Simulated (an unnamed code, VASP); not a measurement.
This is a calculation of GaN for VASP 6.6.1.

The input POSCAR:

```
GaN
1.0
    3.1899831921      0.0000000000      0.0000000000
   -1.5949915960      2.7626064820      0.0000000000
    0.0000000000      0.0000000000     10.2873289123
Ga N
4 4
Direct
    0.0000000000      0.0000000000      0.7858680000
    0.6666666667      0.3333333333      0.0373490000
    0.3333333333      0.6666666667      0.5373490000
    0.0000000000      0.0000000000      0.2858680000
    0.0000000000      0.0000000000      0.0930380000
    0.6666666667      0.3333333333      0.3437450000
    0.0000000000      0.0000000000      0.5930380000
    0.3333333333      0.6666666667      0.8437450000
```

INCAR.step1

```
PREC = Accurate
ENCUT = 520
ISMEAR = -1
SIGMA = 0.05
LREAL = False
LASPH = True
NELM = 80
NBANDS = 46
GGA = PE
ALGO = Normal
EDIFF = 1E-4
LWAVE = True
LCHARG = False
```

The input INCAR.step2:

```
PREC = Accurate
ENCUT = 520
EDIFF = 1E-6
ISMEAR = -1
SIGMA = 0.05
LREAL = False
LASPH = True
NELM = 80
ALGO = Normal
ISIF = 2
LWAVE = False
LCHARG = False
METAGGA = R2SCAN
LMIXTAU = True
NBANDS = 46
ISTART = 1
```

The input KPOINTS:

```
Automatic mesh
0
Gamma
  10 10 3
```

Potentials or basis: VASP PAW PBE potentials, release 64 (Ga_d, N).

Command:

```sh
$ cat potpaw_PBE.64/Ga_d/POTCAR potpaw_PBE.64/N/POTCAR > POTCAR
$ cp INCAR.step1 INCAR
$ mpirun -np 1 vasp_std > vasp.out
$ cp INCAR.step2 INCAR
$ mpirun -np 1 vasp_std > vasp.out
```

**Question.** Translate it to the unnamed code. Potentials there: unnamed-code PAW.

**Answer.** As run (the cutoff follows the program's own potentials):

The input input.yaml:

```yaml
crystal:
  lattice:
    - [3.1899831921, 0.0, 0.0]
    - [-1.594991596, 2.762606482, 0.0]
    - [0.0, 0.0, 10.2873289123]
  atoms:
    - { symbol: Ga, position: [0.0, 0.0, 0.785868] }
    - { symbol: Ga, position: [0.6666666667, 0.3333333333, 0.037349] }
    - { symbol: Ga, position: [0.3333333333, 0.6666666667, 0.537349] }
    - { symbol: Ga, position: [0.0, 0.0, 0.285868] }
    - { symbol: "N", position: [0.0, 0.0, 0.093038] }
    - { symbol: "N", position: [0.6666666667, 0.3333333333, 0.343745] }
    - { symbol: "N", position: [0.0, 0.0, 0.593038] }
    - { symbol: "N", position: [0.3333333333, 0.6666666667, 0.843745] }
hamiltonian:
  xc: r2scan
  pseudopotentials: { kind: paw }
kpoints:
  mp_grid: { grid: [10, 10, 3] }
scf:
  occupations: { method: fermi_dirac, width: 0.05 }
output:
  forces: true
  stress: true
  eigenvalues: true
```

Potentials or basis: unnamed-code PAW.

Run with:

```console
$ dft run input.yaml --threads 4 --pin off --max-ram 11264MiB --backend cpu --events-out ev --progress --plain --runs-dir out
```

Both were run:

|  | VASP | unnamed code | unnamed code less VASP |
| --- | --- | --- | --- |
| gap on the k mesh at the Fermi level (eV) | 1.36 | 1.37 | +0.003 |
| least direct gap on the mesh (eV) | 1.36 | 1.37 | +0.003 |
| pressure (GPa) | -1.8 | -2.9 | -1.05 |
| traceless stress, the component that is largest in VASP (GPa) | 5.24 | 5.73 | +0.494 |
| rms of the force components (eV/Å) | 0.138 | 0.121 | -0.0172 |

VASP's potentials were made for PBE, not for r2SCAN. Atom by atom the forces differ by 0.027 eV/Å (rms over components).

Noted on the unnamed code's run: odd divisions of the mesh miss points on the zone boundary, where band edges often lie, so the gap on the mesh can be too wide.

Cost of the runs:

- unnamed code: 7.3 s of wall time on 4 threads of an Arm Neoverse V1, started by `dft run input.yaml --threads 4 --pin off --max-ram 11264MiB --backend cpu --events-out ev --progress --plain --runs-dir out`.

Each run was timed once on a shared host, so it is rough. A time includes anything else that the run computed. The unnamed code was a development build. These times show the scale of the cost.
